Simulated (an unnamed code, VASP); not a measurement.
## Two plane-wave programs on MoS2

File POSCAR:

```
MoS2
1.0
    3.2027505621      0.0000000000      0.0000000000
   -1.6013752810      2.7736633488      0.0000000000
    0.0000000000      0.0000000000     24.5200000000
S Mo
2 1
Direct
    0.6666666667      0.3333333333      0.3083889645
    0.6666666667      0.3333333333      0.4344764731
    0.3333333333      0.6666666667      0.3714216343
```

INCAR.step1

```
  ALGO = Normal
  DIPOL = 0.5 0.5 0.371
  EDIFF = 1E-5
  ENCUT = 440
  GGA = PE
  GGA_COMPAT = False
  IDIPOL = 3
  ISMEAR = 0
  LASPH = True
  LCHARG = False
  LDIPOL = True
  LREAL = False
  LWAVE = True
  NBANDS = 20
  NELM = 120
  NELMDL = -8
  PREC = Accurate
  SIGMA = 0.04
```

The input INCAR.step2:

```
  ALGO = Normal
  BPARAM = 11.95
  CPARAM = 0.0093
  DIPOL = 0.5 0.5 0.371
  EDIFF = 1E-6
  ENCUT = 440
  GGA_COMPAT = False
  IDIPOL = 3
  ISIF = 2
  ISMEAR = 0
  ISTART = 1
  IVDW_NL = 2
  LASPH = True
  LCHARG = False
  LDIPOL = True
  LMIXTAU = True
  LREAL = False
  LUSE_VDW = True
  LWAVE = False
  METAGGA = R2SCAN
  NBANDS = 20
  NELM = 120
  PREC = Accurate
  SIGMA = 0.04
```

File KPOINTS:

```
k-points
0
Gamma
  12 12 1
```

Input for the unnamed code:

```yaml
crystal:
  lattice:
    - [3.2027505621, 0.0, 0.0]
    - [-1.601375281, 2.7736633488, 0.0]
    - [0.0, 0.0, 24.52]
  atoms:
    - { symbol: S, position: [0.6666666667, 0.3333333333, 0.3083889645] }
    - { symbol: Mo, position: [0.3333333333, 0.6666666667, 0.3714216343] }
    - { symbol: S, position: [0.6666666667, 0.3333333333, 0.4344764731] }
basis:
  ecutwfc: 500
kpoints:
  mp_grid: { grid: [12, 12, 1] }
hamiltonian:
  xc: r2scan
  dispersion: rvv10
  pseudopotentials: { kind: paw, paw: { folder: soft_1 } }
scf:
  occupations: { method: gaussian, width: 0.04 }
  n_extra_bands: 7
  max_iter: 160
output:
  forces: true
  eigenvalues: true
  write_density: true
  write_potential: true
  elf: true
  volumetric_format: npy
efield:
  axis: 3
  dipole_correction: true
```

Alike in both runs: task single point; functional r2SCAN; dispersion rVV10; k mesh 12 × 12 × 1; occupations gaussian, width 0.04 eV; no spin polarisation.

|  | VASP | unnamed code |
| --- | --- | --- |
| version | VASP 6.6.1 | unnamed code |
| potentials or method | VASP PAW PBE potentials, release 64 (S, Mo_sv), cutoff 440 eV | scalar-relativistic, plane waves, PAW |
| valence electrons in the cell | 26 | 26 |

```csv
,VASP,unnamed code,unnamed code less VASP
gap on the k mesh at the Fermi level (eV),1.55,1.53,-0.014
least direct gap on the mesh (eV),1.70,1.70,-0.008
rms of the force components (eV/Å),0.009,0.004,-0.0050
```

VASP's potentials were made for PBE, not for r2SCAN. The unnamed code's warnings: xc potential rough in thin density.

Run times:

|  | unnamed code | VASP |
| --- | --- | --- |
| wall time | 13 s | not given |
| run on | 2 threads | 1 core |
| processor | Intel Xeon 6975P-C (Granite Rapids) | Intel Xeon 8259CL |
| launch command | `dft run input.yaml --threads 2 --pin off --max-ram 5120MiB --backend cpu --events-out ev --progress --plain --runs-dir out` | `mpirun -np 1 vasp_std > vasp.out` |

Each run was timed once on a host shared with other jobs, which can slow it. A time includes anything else that the run computed. The unnamed code was a development build. These times show the scale of the cost.
